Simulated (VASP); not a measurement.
# Mo (Im-3m) in VASP: single point with r2SCAN+rVV10

Aim: the single point of Mo with r2SCAN+rVV10.

Everything below comes from runs of VASP 6.6.1. Logs are shortened: lines on timing, memory, paths and dates and some standing lists are left out, and cuts for length are marked.

### Step 1. The cell of the first run

The structure is cubic, space group Im-3m (No. 229). The conventional cell has a = 3.143 Å, b = 3.143 Å, c = 3.143 Å, α = 90.00°, β = 90.00°, γ = 90.00°. Within 3.6 Å of Mo (site symmetry m-3m) lie 14 Mo at 2.72 to 3.14 Å.

### Step 2. Single point, r2SCAN+rVV10

POSCAR reads:

```
Mo
1.0
   -1.5715892450      1.5715892450      1.5715892450
    1.5715892450     -1.5715892450      1.5715892450
    1.5715892450      1.5715892450     -1.5715892450
Mo
1
Direct
    0.0000000000      0.0000000000      0.0000000000
```

INCAR.step1 reads:

```
PREC = Accurate
ENCUT = 550
ISMEAR = 0
SIGMA = 0.1
LREAL = F
LASPH = T
NELM = 120
NBANDS = 13
GGA = PE
ALGO = Normal
EDIFF = 1E-5
LWAVE = T
LCHARG = F
GGA_COMPAT = F
```

INCAR.step2 reads:

```
PREC = Accurate
ENCUT = 550
EDIFF = 1E-6
ISMEAR = 0
SIGMA = 0.1
LREAL = F
LASPH = T
NELM = 120
ALGO = Normal
ISIF = 2
LWAVE = F
LCHARG = F
METAGGA = R2SCAN
LMIXTAU = T
LUSE_VDW = T
IVDW_NL = 2
BPARAM = 11.95
CPARAM = 0.0093
NBANDS = 13
ISTART = 1
GGA_COMPAT = F
```

KPOINTS reads:

```
regular mesh
0
Gamma
  18 18 18
```

Potentials or basis: VASP PAW PBE potentials, release 64 (Mo_sv).

Started as:

```bash
$ cat potpaw_PBE.64/Mo_sv/POTCAR > POTCAR
$ cp INCAR.step1 INCAR
$ mpirun -np 1 vasp_std > vasp.out
$ cp INCAR.step2 INCAR
$ mpirun -np 1 vasp_std > vasp.out
```

OUTCAR:

```text
PREC = Accurate
   ENCUT = 550
   EDIFF = 1E-6
   ISMEAR = 0
   LREAL = F
   LASPH = T
   NELM = 120
   ISIF = 2
   METAGGA = R2SCAN
   IVDW_NL = 2
   BPARAM = 11.95
   ISTART = 1

 ion  position               nearest neighbor table
   1  0.000  0.000  0.000-

  LATTYP: Found a body centered cubic cell.
 ALAT       =     3.1431784900

  Lattice vectors:

 A1 = (  -1.5715892450,   1.5715892450,   1.5715892450)
 A2 = (   1.5715892450,  -1.5715892450,   1.5715892450)
 A3 = (   1.5715892450,   1.5715892450,  -1.5715892450)

Analysis of symmetry for initial positions (statically):
=====================================================================
 Subroutine PRICEL returns:
 Original cell was already a primitive cell.

 Routine SETGRP: Setting up the symmetry group for a
 body centered cubic supercell.

 Subroutine GETGRP returns: Found 48 space group operations
 (whereof 48 operations were pure point group operations)
 out of a pool of 48 trial point group operations.

The static configuration has the point symmetry O_h .

Analysis of symmetry for dynamics (positions and initial velocities):
=====================================================================
 Subroutine PRICEL returns:
 Original cell was already a primitive cell.

 Routine SETGRP: Setting up the symmetry group for a
 body centered cubic supercell.

 Subroutine GETGRP returns: Found 48 space group operations
 (whereof 48 operations were pure point group operations)
 out of a pool of 48 trial point group operations.

The dynamic configuration has the point symmetry O_h .

 Subroutine INISYM returns: Found 48 space group operations
 (whereof 48 operations are pure point group operations),
 and found     1 'primitive' translations

----------------------------------------------------------------------------------------

                                     Primitive cell

  volume of cell :      15.5266

  direct lattice vectors                    reciprocal lattice vectors
    -1.571589245  1.571589245  1.571589245     0.000000000  0.318149288  0.318149288
     1.571589245 -1.571589245  1.571589245     0.318149288  0.000000000  0.318149288
     1.571589245  1.571589245 -1.571589245     0.318149288  0.318149288  0.000000000

  length of vectors
     2.722072421  2.722072421  2.722072421     0.449931039  0.449931039  0.449931039

  position of ions in fractional coordinates (direct lattice)
     0.000000000  0.000000000  0.000000000

  ion indices of the primitive-cell ions
   primitive index   ion index
                 1           1

----------------------------------------------------------------------------------------

 KPOINTS: regular mesh

Automatic generation of k-mesh.
 Grid dimensions read from file:
 generate k-points for:   18   18   18

 Generating k-lattice:

  Cartesian coordinates                     Fractional coordinates (reciprocal lattice)
     0.000000000  0.017674960  0.017674960     0.055555556  0.000000000  0.000000000
     0.017674960  0.000000000  0.017674960     0.000000000  0.055555556  0.000000000
     0.017674960  0.017674960  0.000000000     0.000000000  0.000000000  0.055555556

  Length of vectors
     0.024996169  0.024996169  0.024996169

  Shift w.r.t. Gamma in fractional coordinates (k-lattice)
     0.000000000  0.000000000  0.000000000

 Subroutine IBZKPT returns following result:
 ===========================================

 Found    195 irreducible k-points:

 Following reciprocal coordinates:
            Coordinates               Weight
  0.000000  0.000000  0.000000      1.000000
  0.055556  0.000000  0.000000     12.000000
  0.111111  0.000000  0.000000     12.000000
  0.166667  0.000000  0.000000     12.000000
  0.222222  0.000000  0.000000     12.000000
  0.277778  0.000000  0.000000     12.000000
[... 16 lines left out ...]
  0.333333  0.111111  0.000000     48.000000
  0.388889  0.111111  0.000000     48.000000
 [... further k-points ...]
   k-points           NKPTS =    195   k-points in BZ     NKDIM =    195   number of bands    NBANDS=     13
   number of dos      NEDOS =    301   number of ions     NIONS =      1
   total plane-waves  NPLWV =  13824
   dimension x,y,z NGX =    24 NGY =   24 NGZ =   24
   dimension x,y,z NGXF=    48 NGYF=   48 NGZF=   48
   ions per type =               1
   NGX,Y,Z   is equivalent  to a cutoff of  14.66, 14.66, 14.66 a.u.
   NGXF,Y,Z  is equivalent  to a cutoff of  29.32, 29.32, 29.32 a.u.
 SYSTEM =  unknown system
   PREC   = accura    normal or accurate (medium, high low for compatibility)
   ISTART =      1    job   : 0-new  1-cont  2-samecut
   ICHARG =      0    charge: 1-file 2-atom 10-const
   ISPIN  =      1    spin polarized calculation?
   LNONCOLLINEAR =      F non collinear calculations
   LSORBIT =      F    spin-orbit coupling
   LASPH  =      T    aspherical Exc in radial PAW
   ENCUT  =  550.0 eV  40.42 Ry    6.36 a.u.   5.21  5.21  5.21*2*pi/ulx,y,z
   NELM   =    120;   NELMIN=  2; NELMDL=  0     # of ELM steps
   EDIFF  = 0.1E-05   stopping-criterion for ELM
   LREAL  =      F    real-space projection
   EDIFFG = 0.1E-04   stopping-criterion for IOM
   NSW    =      0    number of steps for IOM
   IBRION =     -1    ionic relax: 0-MD 1-quasi-New 2-CG
   NFREE  =      0    steps in history (QN), initial steepest desc. (CG)
   ISIF   =      2    stress and relaxation
   ISYM   =      2    0-nonsym 1-usesym 2-fastsym
   POTIM  = 0.5000    time-step for ionic-motion
   TEBEG  =    0.0;   TEEND  =   0.0 temperature during run
   PSTRESS=    0.0 pullay stress
   NELECT =      14.0000    total number of electrons
   NUPDOWN=      -1.0000    fix difference up-down
   EMIN   =  10.00;   EMAX   =-10.00  energy-range for DOS
   EFERMI =   0.00;   METHOD = LEGACY
   ISMEAR =     0;   SIGMA  =   0.10  broadening in eV -4-tet -1-fermi 0-gaus
   EFERMI_NEDOS =   21; number of points for ismear=-14 and -15
   IALGO  =     38    algorithm
   IMIX   =      4    mixing-type and parameters
     AMIX     =   0.40;   BMIX     =  1.00
     AMIX_MAG =   1.60;   BMIX_MAG =  1.00
  volume/ion in A,a.u.               =      15.53       104.78
  Fermi-wavevector in a.u.,A,eV,Ry     =   1.581582  2.988757 34.033648  2.501403
  Thomas-Fermi vector in A             =   2.681636
   LORBIT       =      0    0 simple, 1 ext, 2 COOP (PROOUT), +10 PAW based schemes
   METAGGA = R2SCAN    functional components
   LHFCALC =     F    Hartree Fock is set to
   AEXX    =    0.0000 exact exchange contribution
   IVDW_NL    =     2    kernel type
   BPARAM     =11.9500
   IVDW    =     0    specifies the selected vdW correction
   LEPSILON=     F    determine dielectric tensor
   LRPA    =     F    only Hartree local field effects (RPA)
 non-spin polarized calculation
 Gauss-broadening in eV      SIGMA  =   0.10
  energy-cutoff  :      550.00
  volume of cell :       15.53
 maximum number of plane-waves:       470
 NGX is ok and might be reduce to    24
   NGX = 11   NGY = 11   NGZ = 11

 number of electron      14.0000002 magnetization

 Free energy of the ion-electron system (eV)
  ---------------------------------------------------
  ext. energy  EPLUGINS =         0.00000000
  ---------------------------------------------------
  free energy    TOTEN  =       -25.85342451 eV

  energy without entropy =      -25.85063933  energy(sigma->0) =      -25.85203192

 E-fermi :  12.6632     XC(G=0): -14.7012

 val. band max:       12.6572724326   @ k =  -0.3889   0.4444   0.2778
 cond. band min:      12.6879179313   @ k =  -0.1667   0.1667   0.1111
 fundamental gap:      0.0306454987
 Fermi energy:        12.6631747959

 k-point     1 :       0.0000    0.0000    0.0000
  band No.  band energies     occupation
      1     -50.5624      2.00000
      2     -23.0170      2.00000
      3     -23.0170      2.00000
      4     -23.0170      2.00000
      5       4.9484      2.00000
      6      11.2165      2.00000
      7      11.2165      2.00000
      8      11.2165      2.00000
      9      14.5765      0.00000
     10      14.5765      0.00000
     11      28.1400      0.00000
     12      28.1400      0.00000
     13      28.1400      0.00000

 k-point     2 :       0.0556    0.0000    0.0000
  band No.  band energies     occupation
      1     -50.5535      2.00000
      2     -23.0669      2.00000
      3     -23.0322      2.00000
      4     -23.0174      2.00000
      5       5.0939      2.00000
      6      11.1330      2.00000
      7      11.2021      2.00000
      8      11.3520      2.00000
      9      14.4498      0.00000
     10      14.5773      0.00000
     11      28.2499      0.00000
     12      28.3847      0.00000
     13      28.4277      0.00000

 k-point     3 :       0.1111    0.0000    0.0000
  band No.  band energies     occupation
      1     -50.5279      2.00000
      2     -23.2094      2.00000
      3     -23.0759      2.00000
      4     -23.0184      2.00000
      5       5.5091      2.00000
      6      10.9011      2.00000
      7      11.1411      2.00000
      8      11.7527      2.00000
      9      14.1692      0.00000
     10      14.5856      0.00000
     11      28.5128      0.00000
     12      29.0976      0.00000
     13      29.1399      0.00000
[... 305 lines left out ...]
 k-point    23 :       0.3333    0.1111    0.0000
  band No.  band energies     occupation
      1     -50.2861      2.00000
      2     -24.3551      2.00000
      3     -23.4967      2.00000
      4     -23.0945      2.00000
      5       7.5828      2.00000
      6       9.3343      2.00000
      7      11.9602      2.00000
      8      14.2702      0.00000
      9      15.3807      0.00000
     10      17.3974      0.00000
     11      26.0076      0.00000
     12      26.7880      0.00000
     13      31.5861      0.00000

 k-point    24 :       0.3889    0.1111    0.0000
  band No.  band energies     occupation
      1     -50.2609      2.00000
      2     -24.4619      2.00000
      3     -23.5474      2.00000
      4     -23.0967      2.00000
      5       7.4406      2.00000
      6       9.1976      2.00000
      7      12.6272      1.38954
      8      14.4101      0.00000
      9      15.6179      0.00000
     10      18.3100      0.00000
     11      25.0639      0.00000
     12      26.0486      0.00000
     13      30.6218      0.00000

 [... further k-points ...]
[... 5 lines left out ...]
  --------------------------------------------------------------------------------------
  -------------------------------------------------------------------------------------
  Total        0.1406291      0.1406291      0.1406291     -0.0000000     -0.0000000      0.0000000
  in kB       14.5113772     14.5113772     14.5113772     -0.0000000     -0.0000000      0.0000000
  external PRESSURE =      14.5113772 kB  Pullay stress =       0.0000000 kB

 VOLUME and BASIS-vectors are now :
 -----------------------------------------------------------------------------
  energy-cutoff  :      550.00
  volume of cell :       15.53
      direct lattice vectors                 reciprocal lattice vectors
    -1.571589245  1.571589245  1.571589245     0.000000000  0.318149288  0.318149288
     1.571589245 -1.571589245  1.571589245     0.318149288  0.000000000  0.318149288
     1.571589245  1.571589245 -1.571589245     0.318149288  0.318149288  0.000000000

 POSITION                                       TOTAL-FORCE (eV/Angst)
 -----------------------------------------------------------------------------------
      0.00000      0.00000      0.00000        -0.000000     -0.000000     -0.000000
 -----------------------------------------------------------------------------------
    total drift:                                0.000000      0.000000     -0.000000

  FREE ENERGIE OF THE ION-ELECTRON SYSTEM (eV)
  ---------------------------------------------------
  free  energy   TOTEN  =       -25.8534245093 eV

  energy  without entropy=      -25.8506393285  energy(sigma->0) =      -25.85203192
```

It used 150 s of CPU time on 1 thread of Intel Xeon 8481C (shared host).

What came out:

```yaml
Free_energy: -25.8534 eV
Pressure: 1.5 GPa
Band_gap_on_the_k_mesh: zero (bands 7 and 8 overlap by 5.62 eV)
```

Caveat: the PAW data sets were made with another functional, which shifts forces and pressure a little.

The gap in the log of VASP goes by the Fermi energy; the results here count the filled bands.